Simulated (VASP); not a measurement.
Wanted: the native input for a VASP 6.6.1 run.

| Item | Value |
| --- | --- |
| Task | single point |
| Functional | PBE |
| Potentials or basis | VASP PAW PBE potentials, release 64 (Si, W_sv) |
| Cutoff | 500 eV |
| k mesh | 6 × 6 × 6 |
| Occupations | gaussian, width 0.1 eV |
| Spin | no spin polarisation |
| Dipole correction | no |
| Further INCAR settings | ALGO = Normal; EDIFF = 1e-06; NBANDS = 18 |

The structure of Si2W lies in POSCAR:

```
Si2W
1.0
    4.5804869994      0.0000000000      0.0000000000
   -2.2902434997      3.9668181032      0.0000000000
    0.0000000000      0.0000000000      2.5413013768
Si W
2 1
Direct
    0.3333333333      0.6666666667      0.0000000000
    0.6666666667      0.3333333333      0.0000000000
    0.0000000000      0.0000000000      0.0000000000
```

The cell was generated, and may not be a known phase.

These files were run (other wordings do the same):

INCAR

```
ALGO     = Normal         # electronic algorithm
EDIFF    = 1E-6           # SCF threshold, eV
ENCUT    = 500            # plane-wave cutoff, eV
GGA      = PE             # functional
GGA_COMPAT= F            
ISIF     = 2              # what is computed and relaxed
ISMEAR   = 0              # smearing method
LASPH    = T              # aspherical terms in the spheres
LCHARG   = F              # write CHGCAR
LREAL    = F              # projectors in reciprocal space
LWAVE    = F              # write WAVECAR
NBANDS   = 18             # bands
NELM     = 120            # most SCF steps
PREC     = Accurate       # precision mode
SIGMA    = 0.1            # smearing width, eV
```

KPOINTS

```
k-points
0
Gamma
  6 6 6
```

Potentials or basis: VASP PAW PBE potentials, release 64 (Si, W_sv).

Run with:

```sh
$ cat potpaw_PBE.64/Si/POTCAR potpaw_PBE.64/W_sv/POTCAR > POTCAR
$ mpirun -np 1 vasp_std > vasp.out
```

Results of the run:

| Quantity | Value |
| --- | --- |
| Pressure | 0.0 GPa |
| Band gap on the k mesh | zero (bands 11 and 12 overlap by 2.83 eV) |

Caveat: the k points lie up to 0.41 Å⁻¹ apart, too coarse for converged energies and pressures of a metal; spin-orbit coupling is left out, which moves the levels of the heavy elements.

Wall time 16 s on 1 thread of Intel Xeon 8481C, on a shared host, peak memory 0.18 GiB.
